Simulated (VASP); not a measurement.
Input of a VASP 6.6.1 run:

File POSCAR:

```
SnSe2
1.0
    3.8390104175      0.0000000000      0.0000000000
   -1.9195052087      3.3246805470      0.0000000000
    0.0000000000      0.0000000000      6.5641545587
Sn Se
1 2
Direct
    0.0000000000      0.0000000000      0.0000000000
    0.3333333333      0.6666666667      0.2399667426
    0.6666666667      0.3333333333      0.7600332574
```

File INCAR.step1:

```
ALGO     = Normal         # electronic algorithm
EDIFF    = 1E-4           # SCF threshold, eV
ENCUT    = 520            # plane-wave cutoff, eV
GGA      = PE             # functional
ISMEAR   = 0              # smearing method
LASPH    = T              # aspherical terms in the spheres
LCHARG   = F              # write CHGCAR
LREAL    = F              # projectors in reciprocal space
LWAVE    = T              # write WAVECAR
NBANDS   = 20             # bands
NELM     = 100            # most SCF steps
PREC     = Accurate       # precision mode
SIGMA    = 0.02           # smearing width, eV
```

File INCAR.step2:

```
ALGO     = Normal         # electronic algorithm
EDIFF    = 1E-6           # SCF threshold, eV
ENCUT    = 520            # plane-wave cutoff, eV
ISIF     = 2              # what is computed and relaxed
ISMEAR   = 0              # smearing method
ISTART   = 1            
LASPH    = T              # aspherical terms in the spheres
LCHARG   = F              # write CHGCAR
LMIXTAU  = T            
LREAL    = F              # projectors in reciprocal space
LWAVE    = F              # write WAVECAR
METAGGA  = R2SCAN         # meta-GGA
NBANDS   = 20             # bands
NELM     = 100            # most SCF steps
PREC     = Accurate       # precision mode
SIGMA    = 0.02           # smearing width, eV
```

KPOINTS

```
k-points
0
Gamma
  12 12 4
```

Potentials or basis: VASP PAW PBE potentials, release 64 (Sn_d, Se).

The run is started by

```console
$ cat potpaw_PBE.64/Sn_d/POTCAR potpaw_PBE.64/Se/POTCAR > POTCAR
$ cp INCAR.step1 INCAR
$ mpirun -np 1 vasp_std > vasp.out
$ cp INCAR.step2 INCAR
$ mpirun -np 1 vasp_std > vasp.out
```

(1) Predict the largest force.

(2) Estimate the pressure.

(3) Estimate the band gap on the k mesh.

Answers

(1) 0.008 eV/Å.

(2) 0.0 GPa.

(3) 1.04 eV (least direct gap 1.46 eV).

Caveat: the PAW data sets were made with another functional, which shifts forces and pressure a little; spin-orbit coupling is left out, which moves the levels of the heavy elements.

Cost: the r2SCAN single point behind this (3 atoms in its input) took 4.9 min (wall time) on one MPI rank of Intel Xeon Platinum 8488C (Sapphire Rapids). The host was shared with other jobs.
